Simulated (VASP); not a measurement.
# CO2 (Pa-3) in VASP: single point with r2SCAN+D3(BJ)

Aim: the single point of CO2 with r2SCAN+D3(BJ).

All numbers are computed with VASP 6.6.1; they aren't measurements. Logs are shortened: lines on timing, memory, paths and dates and some standing lists are left out, and cuts for length are marked.

## (1) The cell of the first run

It takes space group Pa-3 (No. 205, cubic). Conventional cell: a = 5.496 Å, b = 5.496 Å, c = 5.496 Å, α = 90.00°, β = 90.00°, γ = 90.00°. Within 1.6 Å of C (site symmetry -3) lie 2 O at 1.16 Å. Within 1.6 Å of O (site symmetry 3) lie 1 C at 1.16 Å.

## (2) Single point, r2SCAN+D3(BJ)

File POSCAR:

```
CO2
1.0
    5.4963998304      0.0000000000      0.0000000000
    0.0000000000      5.4963998304      0.0000000000
    0.0000000000      0.0000000000      5.4963998304
C O
4 8
Direct
    0.0000000000      0.0000000000      0.0000000000
    0.5000000000      0.0000000000      0.5000000000
    0.5000000000      0.5000000000      0.0000000000
    0.0000000000      0.5000000000      0.5000000000
    0.1218250575      0.1218250575      0.1218250575
    0.3781749425      0.8781749425      0.6218250575
    0.6218250575      0.3781749425      0.8781749425
    0.8781749425      0.6218250575      0.3781749425
    0.8781749425      0.8781749425      0.8781749425
    0.6218250575      0.1218250575      0.3781749425
    0.3781749425      0.6218250575      0.1218250575
    0.1218250575      0.3781749425      0.6218250575
```

File INCAR.step1:

```
PREC = Accurate ; ENCUT = 660
ISMEAR = -4 ; SIGMA = 0.02
LREAL = False ; LASPH = True
NELM = 120 ; NBANDS = 44
GGA = PE ; ALGO = Normal
EDIFF = 1E-5 ; LWAVE = True
LCHARG = False ; GGA_COMPAT = False
```

File INCAR.step2:

```
PREC = Accurate ; ENCUT = 660
EDIFF = 1E-6 ; ISMEAR = -4
SIGMA = 0.02 ; LREAL = False
LASPH = True ; NELM = 120
ALGO = Normal ; ISIF = 2
LWAVE = False ; LCHARG = False
METAGGA = R2SCAN ; LMIXTAU = True
IVDW = 12 ; VDW_S6 = 1.0
VDW_S8 = 0.78981345 ; VDW_A1 = 0.49484001
VDW_A2 = 5.73083694 ; NBANDS = 44
ISTART = 1 ; GGA_COMPAT = False
```

File KPOINTS:

```
Automatic mesh
0
Gamma
  4 4 4
  0.5 0.5 0.5
```

Potentials or basis: VASP PAW PBE potentials, release 64 (C, O).

Run with:

```
$ cat potpaw_PBE.64/C/POTCAR potpaw_PBE.64/O/POTCAR > POTCAR
$ cp INCAR.step1 INCAR
$ mpirun -np 1 vasp_std > vasp.out
$ cp INCAR.step2 INCAR
$ mpirun -np 1 vasp_std > vasp.out
```

OUTCAR:

```text
PREC = Accurate
   ENCUT = 660
   EDIFF = 1E-6
   ISMEAR = -4
   LREAL = False
   LASPH = True
   NELM = 120
   ISIF = 2
   METAGGA = R2SCAN
   IVDW = 12
   ISTART = 1
 IVDW          = 12

 ion  position               nearest neighbor table
   1  0.000  0.000  0.000-   5 1.16   9 1.16
   2  0.500  0.000  0.500-   6 1.16  10 1.16
   3  0.500  0.500  0.000-   7 1.16  11 1.16
   4  0.000  0.500  0.500-   8 1.16  12 1.16
   5  0.122  0.122  0.122-   1 1.16
   6  0.378  0.878  0.622-   2 1.16
   7  0.622  0.378  0.878-   3 1.16
   8  0.878  0.622  0.378-   4 1.16
   9  0.878  0.878  0.878-   1 1.16
  10  0.622  0.122  0.378-   2 1.16
  11  0.378  0.622  0.122-   3 1.16
  12  0.122  0.378  0.622-   4 1.16

  LATTYP: Found a simple cubic cell.
 ALAT       =     5.4963998304

  Lattice vectors:

 A1 = (   5.4963998304,   0.0000000000,   0.0000000000)
 A2 = (   0.0000000000,   5.4963998304,   0.0000000000)
 A3 = (   0.0000000000,   0.0000000000,   5.4963998304)

Analysis of symmetry for initial positions (statically):
=====================================================================
 Subroutine PRICEL returns:
 Original cell was already a primitive cell.

 Routine SETGRP: Setting up the symmetry group for a
 simple cubic supercell.

 Subroutine GETGRP returns: Found 24 space group operations
 (whereof  6 operations were pure point group operations)
 out of a pool of 48 trial point group operations.

The static configuration has the point symmetry S_6 .
 The point group associated with its full space group is T_h .

Analysis of symmetry for dynamics (positions and initial velocities):
=====================================================================
 Subroutine PRICEL returns:
 Original cell was already a primitive cell.

 Routine SETGRP: Setting up the symmetry group for a
 simple cubic supercell.

 Subroutine GETGRP returns: Found 24 space group operations
 (whereof  6 operations were pure point group operations)
 out of a pool of 48 trial point group operations.

[... 105 lines left out ...]
   NSW    =      0    number of steps for IOM
   IBRION =     -1    ionic relax: 0-MD 1-quasi-New 2-CG
   NFREE  =      0    steps in history (QN), initial steepest desc. (CG)
   ISIF   =      2    stress and relaxation
   ISYM   =      2    0-nonsym 1-usesym 2-fastsym
   POTIM  = 0.5000    time-step for ionic-motion
   TEBEG  =    0.0;   TEEND  =   0.0 temperature during run
   PSTRESS=    0.0 pullay stress
   NELECT =      64.0000    total number of electrons
   NUPDOWN=      -1.0000    fix difference up-down
   EMIN   =  10.00;   EMAX   =-10.00  energy-range for DOS
   EFERMI =   0.00;   METHOD = LEGACY
   ISMEAR =    -4;   SIGMA  =   0.02  broadening in eV -4-tet -1-fermi 0-gaus
   EFERMI_NEDOS =   21; number of points for ismear=-14 and -15
   IALGO  =     38    algorithm
   IMIX   =      4    mixing-type and parameters
     AMIX     =   0.40;   BMIX     =  1.00
     AMIX_MAG =   1.60;   BMIX_MAG =  1.00
  volume/ion in A,a.u.               =      13.84        93.38
  Fermi-wavevector in a.u.,A,eV,Ry     =   1.191397  2.251414 19.312474  1.419427
  Thomas-Fermi vector in A             =   2.327460
   LORBIT       =      0    0 simple, 1 ext, 2 COOP (PROOUT), +10 PAW based schemes
   METAGGA = R2SCAN    functional components
   LHFCALC =     F    Hartree Fock is set to
   AEXX    =    0.0000 exact exchange contribution
   IVDW    =    12    specifies the selected vdW correction
   LEPSILON=     F    determine dielectric tensor
   LRPA    =     F    only Hartree local field effects (RPA)
 non-spin polarized calculation
 Fermi weights with tetrahedron method witout Bloechl corrections
  energy-cutoff  :      660.00
  volume of cell :      166.05
 maximum number of plane-waves:      6409
 NGX is ok and might be reduce to    48

 number of electron      64.0000012 magnetization

 Free energy of the ion-electron system (eV)
  ---------------------------------------------------
  ext. energy  EPLUGINS =         0.00000000
  ---------------------------------------------------
  free energy    TOTEN  =      -103.11610972 eV

  energy without entropy =     -103.11610972  energy(sigma->0) =     -103.11610972

 E-fermi :  -3.7335     XC(G=0):  -8.6157

 val. band max:       -3.8147211329   @ k =   0.1250   0.1250   0.1250
 cond. band min:       4.1009426868   @ k =   0.1250   0.1250   0.1250
 fundamental gap:      7.9156638197
 Fermi energy:        -3.7334969119

 k-point     1 :       0.1250    0.1250    0.1250
  band No.  band energies     occupation
      1     -25.6670      2.00000
      2     -25.4490      2.00000
      3     -25.4486      2.00000
      4     -25.4486      2.00000
      5     -24.4458      2.00000
      6     -24.4458      2.00000
[... 177 lines left out ...]
     43       7.1475      0.00000
     44       7.1475      0.00000

------------------------ aborting loop because EDIFF is reached ----------------------------------------

 Edisp (eV)   -0.44791

 E8    (eV) :    -0.0838

  FORCE on cell =-STRESS in cart. coord.  units (eV):
  Direction    XX          YY          ZZ          XY          YZ          ZX
  --------------------------------------------------------------------------------------
  -------------------------------------------------------------------------------------
  Total       1.73734     1.73734     1.73734    -0.00000     0.00000    -0.00000
  in kB      16.76336    16.76336    16.76336    -0.00000     0.00000    -0.00000
  external pressure =       16.76 kB  Pullay stress =        0.00 kB

 VOLUME and BASIS-vectors are now :
 -----------------------------------------------------------------------------
  energy-cutoff  :      660.00
  volume of cell :      166.05
      direct lattice vectors                 reciprocal lattice vectors
     5.496399830  0.000000000  0.000000000     0.181937274  0.000000000  0.000000000
     0.000000000  5.496399830  0.000000000     0.000000000  0.181937274  0.000000000
     0.000000000  0.000000000  5.496399830     0.000000000  0.000000000  0.181937274

 POSITION                                       TOTAL-FORCE (eV/Angst)
 -----------------------------------------------------------------------------------
      0.00000      0.00000      0.00000         0.000000      0.000000     -0.000000
      2.74820      0.00000      2.74820         0.000000      0.000000     -0.000000
      2.74820      2.74820      0.00000         0.000000      0.000000     -0.000000
      0.00000      2.74820      2.74820         0.000000      0.000000     -0.000000
      0.66960      0.66960      0.66960         0.433379      0.433379      0.433379
      2.07860      4.82680      3.41780        -0.433379     -0.433379      0.433379
      3.41780      2.07860      4.82680         0.433379     -0.433379     -0.433379
      4.82680      3.41780      2.07860        -0.433379      0.433379     -0.433379
      4.82680      4.82680      4.82680        -0.433379     -0.433379     -0.433379
      3.41780      0.66960      2.07860         0.433379      0.433379     -0.433379
      2.07860      3.41780      0.66960        -0.433379      0.433379      0.433379
      0.66960      2.07860      3.41780         0.433379     -0.433379      0.433379
 -----------------------------------------------------------------------------------
    total drift:                                0.000000      0.000000      0.000000

  FREE ENERGIE OF THE ION-ELECTRON SYSTEM (eV)
  ---------------------------------------------------
  free  energy   TOTEN  =      -103.5640234741 eV

  energy  without entropy=     -103.5640234741  energy(sigma->0) =     -103.56402347
```

Run time: 1.9 min. Hardware: 1 thread of Intel Xeon 8481C, shared host; peak memory 0.37 GiB.

Results:

| Quantity | Value |
| --- | --- |
| Free energy | -103.5640 eV |
| Pressure | 1.7 GPa |
| Largest force | 0.751 eV/Å |
| Band gap on the k mesh | 7.92 eV |
| Dispersion energy per atom | -0.037 eV |

Forces in eV/Å, atoms in the order of the input:
```
C    0.000  0.000  0.000
C    0.000  0.000  0.000
C    0.000  0.000  0.000
C    0.000  0.000  0.000
O    0.433  0.433  0.433
O   -0.433 -0.433  0.433
O    0.433 -0.433 -0.433
O   -0.433  0.433 -0.433
O   -0.433 -0.433 -0.433
O    0.433  0.433 -0.433
O   -0.433  0.433  0.433
O    0.433 -0.433  0.433
```

Caveat: the PAW data sets were made with another functional, which shifts forces and pressure a little; a shifted mesh leaves out Γ, where band edges can lie.
